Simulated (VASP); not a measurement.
Set up this calculation in VASP 6.6.1, as the native input.

| Property | Result |
| --- | --- |
| Task | single point |
| Functional | PBE |
| Potentials or basis | VASP PAW PBE potentials, release 64 (Si, Ge_d) |
| Cutoff | 500 eV |
| k mesh | 6 × 6 × 6 |
| Occupations | gaussian, width 0.01 eV |
| Spin | no spin polarisation |
| Dipole correction | no |
| Further INCAR settings | ALGO = Normal; EDIFF = 1e-06; NBANDS = 26 |

The structure of SiGe lies in POSCAR:

```
SiGe
1.0
    1.9620006646      1.1327616119      6.4003358302
   -1.9620006646      1.1327616119      6.4003358302
    0.0000000000     -2.2655232237      6.4003358302
Si Ge
2 2
Direct
    0.4388308754      0.4388308754      0.4388308754
    0.5611691246      0.5611691246      0.5611691246
    0.9359736030      0.9359736030      0.9359736030
    0.0640263970      0.0640263970      0.0640263970
```

These files were run (other wordings do the same):

INCAR

```
SYSTEM = SiGe
PREC = Accurate
ENCUT = 500
EDIFF = 1E-6
ISMEAR = 0
SIGMA = 0.01
LREAL = .False.
LASPH = .True.
NELM = 120
ALGO = Normal
ISIF = 2
LWAVE = .False.
LCHARG = .False.
GGA = PE
NBANDS = 26
GGA_COMPAT = .False.
```

KPOINTS

```
Automatic mesh
0
Gamma
  6 6 6
  0 0 0
```

Potentials or basis: VASP PAW PBE potentials, release 64 (Si, Ge_d).

The run is started by

```bash
$ cat potpaw_PBE.64/Si/POTCAR potpaw_PBE.64/Ge_d/POTCAR > POTCAR
$ mpirun -np 1 vasp_std > vasp.out
```

Results of the run:

```json
{"Pressure": "2.2 GPa", "Largest force": "0.062 eV/Å", "Band gap on the k mesh": "0.42 eV (least direct gap 0.93 eV)"}
```

Caveat: semilocal functionals underestimate gaps, and a narrow one can read as zero.

Run time: 2 min on 1 thread of Intel Xeon 8481C (shared host), peak memory 0.37 GiB.
